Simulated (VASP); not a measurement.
Wanted: the native input for a VASP 6.6.1 run.

| Quantity | Value |
| --- | --- |
| Task | single point |
| Functional | PBEsol |
| Potentials or basis | VASP PAW PBE potentials, release 64 (Zn, Se) |
| Cutoff | 520 eV |
| k mesh | 2 × 2 × 2 |
| Occupations | fermi-dirac, width 0.112 eV |
| Spin | no spin polarisation |
| Dipole correction | no |
| Further INCAR settings | LREAL = Auto; ALGO = Normal; EDIFF = 1e-07; NBANDS = 86 |

The structure of ZnSe (Stilleite) lies in POSCAR:

```
ZnSe
1.0
    0.0000000000      5.6648493576      5.6648493576
    5.6648493576      0.0000000000      5.6648493576
    5.6648493576      5.6648493576      0.0000000000
Zn Se
8 8
Direct
    0.0006821011      0.0030608051     -0.0046790300
   -0.0038924248     -0.0038481165      0.5020045231
    0.0037326677      0.4924003842      0.0002752059
    0.0022087083      0.5013600223      0.5016389352
    0.5068018263     -0.0046737342     -0.0030509196
    0.5046571090     -0.0013302207      0.4991190977
    0.5007367930      0.4942471235      0.0090764108
    0.4928265208      0.5052632152      0.4990201542
    0.1281248546      0.1262314238      0.1249625463
    0.1200261396      0.1244668579      0.6286664967
    0.1273020613      0.6251760244      0.1213041966
    0.1198004496      0.6284632256      0.6284535166
    0.6239219751      0.1244177833      0.1213057853
    0.6230585806      0.1267299366      0.6190134598
    0.6285514010      0.6274463407      0.1304860824
    0.6227955551      0.6282618964      0.6229892054
```

The input as run:

INCAR

```
ALGO = Normal
EDIFF = 1E-7
ENCUT = 520
GGA = PS
ISIF = 2
ISMEAR = -1
LASPH = True
LCHARG = True
LELF = True
LREAL = Auto
LVHAR = True
LWAVE = False
NBANDS = 86
NELM = 80
PREC = Accurate
SIGMA = 0.112
```

KPOINTS

```
k-points
0
Gamma
  2 2 2
```

Potentials or basis: VASP PAW PBE potentials, release 64 (Zn, Se).

Run with:

```console
$ cat potpaw_PBE.64/Zn/POTCAR potpaw_PBE.64/Se/POTCAR > POTCAR
$ mpirun -np 1 vasp_std > vasp.out
```

Results of the run:

```json
{"Pressure": "-0.3 GPa", "Largest force": "0.558 eV/Å", "Band gap on the k mesh": "1.13 eV"}
```

Caveat: the k points lie up to 0.48 Å⁻¹ apart; the PAW data sets were made with another functional, which shifts forces and pressure a little.

It took 9.9 min on 1 thread of Intel Xeon 6975P-C (shared host), peak memory 0.56 GiB.
